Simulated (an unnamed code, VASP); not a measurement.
**Two plane-wave programs on Al2GaP3**

```xyz
12
Lattice="6.7306 0.0000 0.0000 -3.3653 5.8289 0.0000 0.0000 0.0000 6.3887" Properties=species:S:1:pos:R:3 pbc="T T T"
Al    0.0000    0.0000    0.0025
Al    2.2438    3.8863    3.1923
Al    2.2430    0.0000    3.1923
Al   -1.1215    1.9425    3.1923
Ga    0.0000    3.8859    0.0061
Ga    3.3653    1.9430    0.0061
P     0.0000    3.8859    2.4012
P     0.0000    0.0000    2.3924
P     3.3653    1.9430    2.4012
P     2.2449    3.8883    5.5848
P     2.2408    0.0000    5.5848
P    -1.1204    1.9406    5.5848
```

Alike in both runs: functional PBE; k mesh 6 × 6 × 4; occupations gaussian, width 0.02 eV; no spin polarisation.

The unnamed code relaxed the structure, and its values are those at the end. VASP's run is a single point on that final structure, the one shown.

```csv
,VASP,unnamed code
version,VASP 6.6.1,unnamed code
potentials or method,"VASP PAW PBE potentials, release 64 (Al, Ga_d, P)","scalar-relativistic, plane waves, PAW"
plane-wave cutoff (eV),520,420
valence electrons in the cell,68,68
```

|  | VASP | unnamed code | unnamed code less VASP |
| --- | --- | --- | --- |
| gap on the k mesh at the Fermi level (eV) | 1.71 | 1.71 | +0.003 |
| least direct gap on the mesh (eV) | 1.84 | 1.84 | +0.003 |
| pressure (GPa) | -0.1 | 0.0 | +0.07 |

How long it took:

- unnamed code: 236 s of wall time on 1 thread of an Intel Xeon at 2.5 GHz (Skylake/Cascade Lake), started by `dft run input.yaml --threads 1 --pin off --max-ram 2560MiB --backend cpu --events-out ev --progress --plain --runs-dir out`.

Each time is that of a single run on a shared host, so it is rough. The unnamed code's time covers its whole relaxation, of 4 steps. The unnamed code was a development build.
